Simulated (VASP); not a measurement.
# Sn2H3Br (P-3m1) in VASP: further runs, part 2 of 2

VASP 6.6.1. Earlier steps stand in the parts before.

**3. Single point, PBE**

This run uses another cell than the first one, of 22.54 Å³/atom.

Input file INCAR:

```
SYSTEM = Sn2H3Br
ALGO = Normal ; EDIFF = 1E-6
ENCUT = 500 ; GGA = PE
GGA_COMPAT = .FALSE. ; ISIF = 2
ISMEAR = 0 ; LASPH = .TRUE.
LCHARG = .FALSE. ; LREAL = .FALSE.
LWAVE = .FALSE. ; NBANDS = 28
NELM = 120 ; PREC = Accurate
SIGMA = 0.15
```

Input file KPOINTS:

```
k-points
0
G
  3 3 2
  0 0 0
```

Input file POSCAR:

```
Sn2H3Br
1.0
    5.1077229712      0.0000000000      0.0000000000
   -2.5538614856      4.4234178485      0.0000000000
    0.0000000000      0.0000000000      5.9860702389
Sn H Br
2 3 1
Direct
    0.6666666667      0.3333333333      0.7826688737
    0.3333333333      0.6666666667      0.2173311263
    0.5000000000      0.0000000000      0.0000000000
    0.5000000000      0.5000000000      0.0000000000
    0.0000000000      0.5000000000      0.0000000000
    0.0000000000      0.0000000000      0.5000000000
```

Potentials or basis: VASP PAW PBE potentials, release 64 (Sn_d, H, Br).

Command:

```bash
$ cat potpaw_PBE.64/Sn_d/POTCAR potpaw_PBE.64/H/POTCAR potpaw_PBE.64/Br/POTCAR > POTCAR
$ mpirun -np 1 vasp_std > vasp.out
```

OUTCAR:

```text
SYSTEM = Sn2H3Br
   EDIFF = 1E-6
   ENCUT = 500
   GGA = PE
   ISIF = 2
   ISMEAR = 0
   LASPH = .TRUE.
   LREAL = .FALSE.
   NELM = 120
   PREC = Accurate

 ion  position               nearest neighbor table
   1  0.667  0.333  0.783-   3 1.97   5 1.97   4 1.97
   2  0.333  0.667  0.217-   3 1.97   5 1.97   4 1.97
   3  0.500  0.000  0.000-   1 1.97   2 1.97
   4  0.500  0.500  0.000-   1 1.97   2 1.97
   5  0.000  0.500  0.000-   1 1.97   2 1.97
   6  0.000  0.000  0.500-

  LATTYP: Found a hexagonal cell.
[... 371 lines left out ...]
  -------------------------------------------------------------------------------------
  Total        0.1492747      0.1492747     -0.5271240     -0.0000000      0.0000000      0.0000000
  in kB        1.7683557      1.7683557     -6.2444802     -0.0000000      0.0000000      0.0000000
  external PRESSURE =      -0.9025896 kB  Pullay stress =       0.0000000 kB

 VOLUME and BASIS-vectors are now :
 -----------------------------------------------------------------------------
  energy-cutoff  :      500.00
  volume of cell :      135.25
      direct lattice vectors                 reciprocal lattice vectors
     5.107722971  0.000000000  0.000000000     0.195781957  0.113034766  0.000000000
    -2.553861486  4.423417848  0.000000000     0.000000000  0.226069531  0.000000000
     0.000000000  0.000000000  5.986070239     0.000000000  0.000000000  0.167054505

 POSITION                                       TOTAL-FORCE (eV/Angst)
 -----------------------------------------------------------------------------------
      2.55386      1.47447      4.68511         0.000000      0.000000      0.034448
     -0.00000      2.94895      1.30096        -0.000000      0.000000     -0.034448
      2.55386      0.00000      0.00000        -0.000000      0.000000      0.000000
      1.27693      2.21171      0.00000        -0.000000      0.000000      0.000000
     -1.27693      2.21171      0.00000        -0.000000      0.000000      0.000000
      0.00000      0.00000      2.99304        -0.000000      0.000000      0.000000
 -----------------------------------------------------------------------------------
    total drift:                               -0.000000     -0.000000     -0.000000

  FREE ENERGIE OF THE ION-ELECTRON SYSTEM (eV)
  ---------------------------------------------------
  free  energy   TOTEN  =       -19.3293999753 eV

  energy  without entropy=      -19.3293999347  energy(sigma->0) =      -19.32939995
```

OSZICAR:

```text
N       E                     dE             d eps       ncg     rms          rms(c)
DAV:   1     0.338181963094E+03    0.33818E+03   -0.17550E+04   344   0.151E+03
DAV:   2     0.272164612836E+02   -0.31097E+03   -0.30154E+03   360   0.448E+02
DAV:   3    -0.181905842290E+02   -0.45407E+02   -0.44962E+02   384   0.147E+02
DAV:   4    -0.202110421379E+02   -0.20205E+01   -0.20159E+01   396   0.350E+01
DAV:   5    -0.202618276309E+02   -0.50785E-01   -0.50781E-01   412   0.579E+00    0.597E+00
DAV:   6    -0.194638473689E+02    0.79798E+00   -0.64905E-01   456   0.524E+00    0.299E+00
DAV:   7    -0.193155520888E+02    0.14830E+00   -0.72847E-01   432   0.414E+00    0.777E-01
DAV:   8    -0.193242384210E+02   -0.86863E-02   -0.93661E-02   380   0.196E+00    0.374E-01
DAV:   9    -0.193282530993E+02   -0.40147E-02   -0.69630E-03   424   0.489E-01    0.150E-01
DAV:  10    -0.193291108803E+02   -0.85778E-03   -0.85367E-04   376   0.175E-01    0.576E-02
DAV:  11    -0.193293839657E+02   -0.27309E-03   -0.48378E-04   344   0.110E-01    0.279E-02
DAV:  12    -0.193293850595E+02   -0.10939E-05   -0.78423E-05   392   0.720E-02    0.119E-02
DAV:  13    -0.193293979413E+02   -0.12882E-04   -0.22593E-05   296   0.217E-02    0.398E-03
DAV:  14    -0.193293998783E+02   -0.19371E-05   -0.34103E-06   348   0.879E-03    0.288E-03
DAV:  15    -0.193293999753E+02   -0.96911E-07   -0.57936E-07   256   0.507E-03
   1 F= -.19329400E+02 E0= -.19329400E+02  d E =-.405870E-07
```

It took 36 s on 1 thread of Intel Xeon (Emerald Rapids), shared host; peak memory 0.25 GiB.

What came out:

```
Free energy            : -19.3294 eV
Pressure               : -0.1 GPa
Largest force          : 0.034 eV/Å
Band gap on the k mesh : 1.05 eV
```

Forces on the atoms (eV/Å):
```
Sn   0.000  0.000  0.034
Sn   0.000  0.000 -0.034
H    0.000  0.000  0.000
H    0.000  0.000  0.000
H    0.000  0.000  0.000
Br   0.000  0.000  0.000
```

Levels at points of the mesh, in eV from the valence-band top:
| k point | band 16 | band 17 | band 18 | band 19 | band 20 | band 21 | band 22 | band 23 |
| --- | --- | --- | --- | --- | --- | --- | --- | --- |
| (0.00, 0.00, 0.00) | -2.37 | -2.37 | -1.71 | -1.68 | 2.83 | 2.83 | 2.87 | 4.56 |
| (0.00, 0.00, 0.50) | -2.43 | -2.12 | -2.12 | 0.00 | 1.05 | 1.67 | 1.67 | 5.80 |

Caveat: the k points lie up to 0.52 Å⁻¹ apart; spin-orbit coupling is left out, which moves the levels of the heavy elements. A k mesh can miss the band edges.
